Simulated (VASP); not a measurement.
# Zr4ScO (P4/mmm) in VASP: further runs

Runs on Zr4ScO. Level: PBE. Tasks: single point, relaxation of cell and atoms.

Program: VASP 6.6.1. These are calculated values, not measurements. Logs are shortened: lines on timing, memory, paths and dates and some standing lists are left out, and cuts for length are marked.

## Step 1: The cell of the first run

Symmetry: P4/mmm, No. 123, tetragonal system. Conventional cell: a = 3.048 Å, b = 3.048 Å, c = 10.659 Å, α = 90.00°, β = 90.00°, γ = 90.00°. Within 3.7 Å of Zr (site symmetry 4mm) lie 4 Sc at 2.82 Å and 9 Zr at 2.86 to 3.63 Å and 1 O at 3.51 Å. Zr (site symmetry 4mm) has 4 O at 2.70 Å and 9 Zr at 2.86 to 3.25 Å and 1 Sc at 3.70 Å within 3.8 Å. Sc (site symmetry 4/mmm) has 10 Zr at 2.82 to 3.70 Å and 4 Sc at 3.05 Å within 3.8 Å. O (site symmetry 4/mmm) has 10 Zr at 2.70 to 3.51 Å and 4 O at 3.05 Å within 3.6 Å.

The cell was generated, and may not be a known phase.

## Step 2: Single point, PBE

INCAR reads:

```
SYSTEM = Zr4ScO
PREC = Accurate ; ENCUT = 600
EDIFF = 1E-6 ; ISMEAR = 0
SIGMA = 0.1 ; LREAL = .False.
LASPH = .True. ; NELM = 120
ALGO = Normal ; ISIF = 2
LWAVE = .False. ; LCHARG = .False.
GGA = PE ; NBANDS = 42
GGA_COMPAT = .False.
```

KPOINTS reads:

```
Automatic mesh
0
Gamma
  6 6 2
  0 0 0
```

POSCAR reads:

```
Zr4ScO
1.0
    3.0477388800      0.0000000000      0.0000000000
    0.0000000000      3.0477388800      0.0000000000
    0.0000000000      0.0000000000     10.6591537500
Zr Sc O
4 1 1
Direct
    0.5000000000      0.5000000000      0.1703388400
    0.0000000000      0.0000000000      0.6526067300
    0.0000000000      0.0000000000      0.3473932700
    0.5000000000      0.5000000000      0.8296611600
    0.0000000000      0.0000000000      0.0000000000
    0.5000000000      0.5000000000      0.5000000000
```

Potentials or basis: VASP PAW PBE potentials, release 64 (Zr_sv, Sc_sv, O).

On the command line:

```bash
$ cat potpaw_PBE.64/Zr_sv/POTCAR potpaw_PBE.64/Sc_sv/POTCAR potpaw_PBE.64/O/POTCAR > POTCAR
$ mpirun -np 1 vasp_std > vasp.out
```

OUTCAR:

```text
SYSTEM = Zr4ScO
   PREC = Accurate
   ENCUT = 600
   EDIFF = 1E-6
   ISMEAR = 0
   LREAL = .False.
   LASPH = .True.
   NELM = 120
   ISIF = 2
   GGA = PE

 ion  position               nearest neighbor table
   1  0.500  0.500  0.170-   5 2.82   5 2.82   5 2.82   5 2.82   3 2.86   3 2.86   3 2.86   3 2.86
                             4 3.63
   2  0.000  0.000  0.653-   6 2.70   6 2.70   6 2.70   6 2.70   4 2.86   4 2.86   4 2.86   4 2.86
                             3 3.25
   3  0.000  0.000  0.347-   6 2.70   6 2.70   6 2.70   6 2.70   1 2.86   1 2.86   1 2.86   1 2.86
                             2 3.25
   4  0.500  0.500  0.830-   5 2.82   5 2.82   5 2.82   5 2.82   2 2.86   2 2.86   2 2.86   2 2.86
                             1 3.63
   5  0.000  0.000  0.000-   1 2.82   4 2.82   1 2.82   4 2.82   1 2.82   4 2.82   1 2.82   4 2.82

   6  0.500  0.500  0.500-   2 2.70   3 2.70   2 2.70   3 2.70   2 2.70   3 2.70   2 2.70   3 2.70

  LATTYP: Found a simple tetragonal cell.
 ALAT       =     3.0477388800
 C/A-ratio  =     3.4973973066

  Lattice vectors:

 A1 = (   3.0477388800,   0.0000000000,   0.0000000000)
 A2 = (   0.0000000000,   3.0477388800,   0.0000000000)
 A3 = (   0.0000000000,   0.0000000000,  10.6591537500)

Analysis of symmetry for initial positions (statically):
=====================================================================
 Subroutine PRICEL returns:
 Original cell was already a primitive cell.

 Routine SETGRP: Setting up the symmetry group for a
 simple tetragonal supercell.

 Subroutine GETGRP returns: Found 16 space group operations
 (whereof 16 operations were pure point group operations)
 out of a pool of 16 trial point group operations.

The static configuration has the point symmetry D_4h.

Analysis of symmetry for dynamics (positions and initial velocities):
=====================================================================
 Subroutine PRICEL returns:
 Original cell was already a primitive cell.

 Routine SETGRP: Setting up the symmetry group for a
 simple tetragonal supercell.

 Subroutine GETGRP returns: Found 16 space group operations
 (whereof 16 operations were pure point group operations)
 out of a pool of 16 trial point group operations.

The dynamic configuration has the point symmetry D_4h.

 Subroutine INISYM returns: Found 16 space group operations
 (whereof 16 operations are pure point group operations),
 and found     1 'primitive' translations

----------------------------------------------------------------------------------------

                                     Primitive cell

  volume of cell :      99.0098

  direct lattice vectors                    reciprocal lattice vectors
     3.047738880  0.000000000  0.000000000     0.328112099  0.000000000  0.000000000
     0.000000000  3.047738880  0.000000000     0.000000000  0.328112099  0.000000000
     0.000000000  0.000000000 10.659153750     0.000000000  0.000000000  0.093816078

  length of vectors
     3.047738880  3.047738880 10.659153750     0.328112099  0.328112099  0.093816078

  position of ions in fractional coordinates (direct lattice)
     0.500000000  0.500000000  0.170338840
     0.000000000  0.000000000  0.652606730
     0.000000000  0.000000000  0.347393270
     0.500000000  0.500000000  0.829661160
     0.000000000  0.000000000  0.000000000
     0.500000000  0.500000000  0.500000000

  ion indices of the primitive-cell ions
   primitive index   ion index
                 1           1
                 2           2
                 3           3
                 4           4
                 5           5
                 6           6

----------------------------------------------------------------------------------------

 KPOINTS: Automatic mesh

Automatic generation of k-mesh.
 Grid dimensions read from file:
 generate k-points for:    6    6    2

 Generating k-lattice:

  Cartesian coordinates                     Fractional coordinates (reciprocal lattice)
     0.054685350  0.000000000  0.000000000     0.166666667  0.000000000  0.000000000
     0.000000000  0.054685350  0.000000000     0.000000000  0.166666667  0.000000000
     0.000000000  0.000000000  0.046908039     0.000000000  0.000000000  0.500000000

  Length of vectors
     0.054685350  0.054685350  0.046908039

  Shift w.r.t. Gamma in fractional coordinates (k-lattice)
     0.000000000  0.000000000  0.000000000

 Subroutine IBZKPT returns following result:
 ===========================================

 Found     20 irreducible k-points:

 Following reciprocal coordinates:
            Coordinates               Weight
  0.000000  0.000000  0.000000      1.000000
  0.166667  0.000000  0.000000      4.000000
  0.333333  0.000000  0.000000      4.000000
  0.500000  0.000000  0.000000      2.000000
  0.166667  0.166667  0.000000      4.000000
  0.333333  0.166667  0.000000      8.000000
[... 12 lines left out ...]
  0.500000  0.333333  0.500000      4.000000
  0.500000  0.500000  0.500000      1.000000
   k-points           NKPTS =     20   k-points in BZ     NKDIM =     20   number of bands    NBANDS=     42
   number of dos      NEDOS =    301   number of ions     NIONS =      6
   total plane-waves  NPLWV =  51840
   dimension x,y,z NGX =    24 NGY =   24 NGZ =   90
   dimension x,y,z NGXF=    48 NGYF=   48 NGZF=  180
   ions per type =               4   1   1
   NGX,Y,Z   is equivalent  to a cutoff of  13.09, 13.09, 14.04 a.u.
   NGXF,Y,Z  is equivalent  to a cutoff of  26.18, 26.18, 28.07 a.u.
 SYSTEM =  Zr4ScO
   PREC   = accura    normal or accurate (medium, high low for compatibility)
   ISTART =      0    job   : 0-new  1-cont  2-samecut
   ICHARG =      2    charge: 1-file 2-atom 10-const
   ISPIN  =      1    spin polarized calculation?
   LNONCOLLINEAR =      F non collinear calculations
   LSORBIT =      F    spin-orbit coupling
   LASPH  =      T    aspherical Exc in radial PAW
   ENCUT  =  600.0 eV  44.10 Ry    6.64 a.u.   6.09  6.09 21.29*2*pi/ulx,y,z
   NELM   =    120;   NELMIN=  2; NELMDL= -5     # of ELM steps
   EDIFF  = 0.1E-05   stopping-criterion for ELM
   LREAL  =      F    real-space projection
   EDIFFG = 0.1E-04   stopping-criterion for IOM
   NSW    =      0    number of steps for IOM
   IBRION =     -1    ionic relax: 0-MD 1-quasi-New 2-CG
   NFREE  =      0    steps in history (QN), initial steepest desc. (CG)
   ISIF   =      2    stress and relaxation
   ISYM   =      2    0-nonsym 1-usesym 2-fastsym
   POTIM  = 0.5000    time-step for ionic-motion
   TEBEG  =    0.0;   TEEND  =   0.0 temperature during run
   PSTRESS=    0.0 pullay stress
   NELECT =      65.0000    total number of electrons
   NUPDOWN=      -1.0000    fix difference up-down
   EMIN   =  10.00;   EMAX   =-10.00  energy-range for DOS
   EFERMI =   0.00;   METHOD = LEGACY
   ISMEAR =     0;   SIGMA  =   0.10  broadening in eV -4-tet -1-fermi 0-gaus
   EFERMI_NEDOS =   21; number of points for ismear=-14 and -15
   IALGO  =     38    algorithm
   IMIX   =      4    mixing-type and parameters
     AMIX     =   0.40;   BMIX     =  1.00
     AMIX_MAG =   1.60;   BMIX_MAG =  1.00
  volume/ion in A,a.u.               =      16.50       111.36
  Fermi-wavevector in a.u.,A,eV,Ry     =   1.422831  2.688760 27.544273  2.024447
  Thomas-Fermi vector in A             =   2.543493
   LORBIT       =      0    0 simple, 1 ext, 2 COOP (PROOUT), +10 PAW based schemes
   GGA     = PE    functional components
   LHFCALC =     F    Hartree Fock is set to
   AEXX    =    0.0000 exact exchange contribution
   IVDW    =     0    specifies the selected vdW correction
   LEPSILON=     F    determine dielectric tensor
   LRPA    =     F    only Hartree local field effects (RPA)
 non-spin polarized calculation
 Gauss-broadening in eV      SIGMA  =   0.10
  energy-cutoff  :      600.00
  volume of cell :       99.01
 maximum number of plane-waves:      3344
   NGX = 13   NGY = 13   NGZ = 43

 number of electron      65.0000009 magnetization

 Free energy of the ion-electron system (eV)
  ---------------------------------------------------
  ext. energy  EPLUGINS =         0.00000000
  ---------------------------------------------------
  free energy    TOTEN  =       -45.34945866 eV

  energy without entropy =      -45.31599231  energy(sigma->0) =      -45.33272549

 E-fermi :  10.2723     XC(G=0): -11.9621

 val. band max:       10.2366682611   @ k =   0.5000   0.1667   0.0000
 cond. band min:      10.3079041107   @ k =   0.5000   0.0000   0.5000
 fundamental gap:      0.0712358496
 Fermi energy:        10.2722903274

 k-point     1 :       0.0000    0.0000    0.0000
  band No.  band energies     occupation
      1     -38.7222      2.00000
      2     -38.6999      2.00000
      3     -38.1008      2.00000
      4     -37.6341      2.00000
      5     -37.5370      2.00000
      6     -17.1619      2.00000
[... 34 lines left out ...]
     41      13.2501      0.00000
     42      13.4548      0.00000

 k-point     2 :       0.1667    0.0000    0.0000
  band No.  band energies     occupation
      1     -38.6937      2.00000
      2     -38.6721      2.00000
      3     -38.0677      2.00000
      4     -37.6175      2.00000
      5     -37.5425      2.00000
      6     -17.1769      2.00000
[... 34 lines left out ...]
     41      13.0187      0.00000
     42      13.2255      0.00000

 k-point     3 :       0.3333    0.0000    0.0000
  band No.  band energies     occupation
      1     -38.6361      2.00000
      2     -38.6157      2.00000
      3     -37.9940      2.00000
      4     -37.5845      2.00000
      5     -37.5605      2.00000
      6     -17.3091      2.00000
[... 717 lines left out ...]
      4     -37.5059      2.00000
      5     -37.4999      2.00000
      6     -17.2586      2.00000
[... 34 lines left out ...]
     41      14.4318      0.00000
     42      14.7435      0.00000

 k-point    20 :       0.5000    0.5000    0.5000
  band No.  band energies     occupation
      1     -38.5214      2.00000
      2     -38.5024      2.00000
      3     -37.8992      2.00000
      4     -37.4826      2.00000
      5     -37.4769      2.00000
      6     -17.3441      2.00000
[... 34 lines left out ...]
     41      15.9221      0.00000
     42      15.9435      0.00000

------------------------ aborting loop because EDIFF is reached ----------------------------------------

  FORCE on cell =-STRESS in cart. coord.  units (eV):
  Direction    XX          YY          ZZ          XY          YZ          ZX
  --------------------------------------------------------------------------------------
  -------------------------------------------------------------------------------------
  Total       12.9722746     12.9722746     18.5883650      0.0000000      0.0000000      0.0000000
  in kB      209.9174199    209.9174199    300.7970254      0.0000000      0.0000000      0.0000000
  external PRESSURE =     240.2106217 kB  Pullay stress =       0.0000000 kB

 VOLUME and BASIS-vectors are now :
 -----------------------------------------------------------------------------
  energy-cutoff  :      600.00
  volume of cell :       99.01
      direct lattice vectors                 reciprocal lattice vectors
     3.047738880  0.000000000  0.000000000     0.328112099  0.000000000  0.000000000
     0.000000000  3.047738880  0.000000000     0.000000000  0.328112099  0.000000000
     0.000000000  0.000000000 10.659153750     0.000000000  0.000000000  0.093816078

 POSITION                                       TOTAL-FORCE (eV/Angst)
 -----------------------------------------------------------------------------------
      1.52387      1.52387      1.81567         0.000000      0.000000     -0.700171
      0.00000      0.00000      6.95624         0.000000     -0.000000     -3.511662
      0.00000      0.00000      3.70292        -0.000000     -0.000000      3.511662
      1.52387      1.52387      8.84349        -0.000000     -0.000000      0.700171
      0.00000      0.00000      0.00000         0.000000     -0.000000      0.000000
      1.52387      1.52387      5.32958         0.000000     -0.000000      0.000000
 -----------------------------------------------------------------------------------
    total drift:                                0.000000     -0.000000      0.000000

  FREE ENERGIE OF THE ION-ELECTRON SYSTEM (eV)
  ---------------------------------------------------
  free  energy   TOTEN  =       -45.3494586574 eV

  energy  without entropy=      -45.3159923134  energy(sigma->0) =      -45.33272549
```

Wall time 2.5 min (1 thread of Intel Xeon 6975P-C (Granite Rapids), shared host); peak memory 0.27 GiB.

Results:

```yaml
Free_energy: -45.3495 eV
Pressure: 24.0 GPa
Largest_force: 3.512 eV/Å
Band_gap_on_the_k_mesh: zero (an odd number of electrons rules out a gap without spin polarisation)
```

Forces in eV/Å, atoms in the order of the input:
```
Zr   0.000  0.000 -0.700
Zr   0.000  0.000 -3.512
Zr   0.000  0.000  3.512
Zr   0.000  0.000  0.700
Sc   0.000  0.000  0.000
O    0.000  0.000  0.000
```

Stress tensor (GPa, compression positive):
```
20.99  0.00  0.00
 0.00 20.99  0.00
 0.00  0.00 30.08
```

Levels at points of the mesh, in eV from the Fermi level:
```tsv
k point	band 31	band 32	band 33	band 34	band 35	band 36
(0.00, 0.00, 0.00)	-1.18	-0.74	0.15	0.83	1.25	1.25
(0.50, 0.00, 0.00)	-0.32	0.32	0.58	0.69	0.75	0.88
(0.50, 0.50, 0.00)	-1.39	-0.83	0.04	0.50	0.50	1.45
(0.00, 0.00, 0.50)	-1.01	-0.35	-0.05	1.15	1.27	1.27
(0.50, 0.00, 0.50)	-0.04	0.04	0.23	0.33	0.36	1.07
(0.50, 0.50, 0.50)	-1.70	-1.70	0.64	0.83	0.83	1.79
```

Caveat: the stress differs along the axes, from 21 to 30 GPa; forces of over 1 eV/Å act on the atoms, so gaps and moduli don't describe the material at rest.

(Continued in part 2 of 2.)

The gap in the log of VASP goes by the Fermi energy; the results here count the filled bands.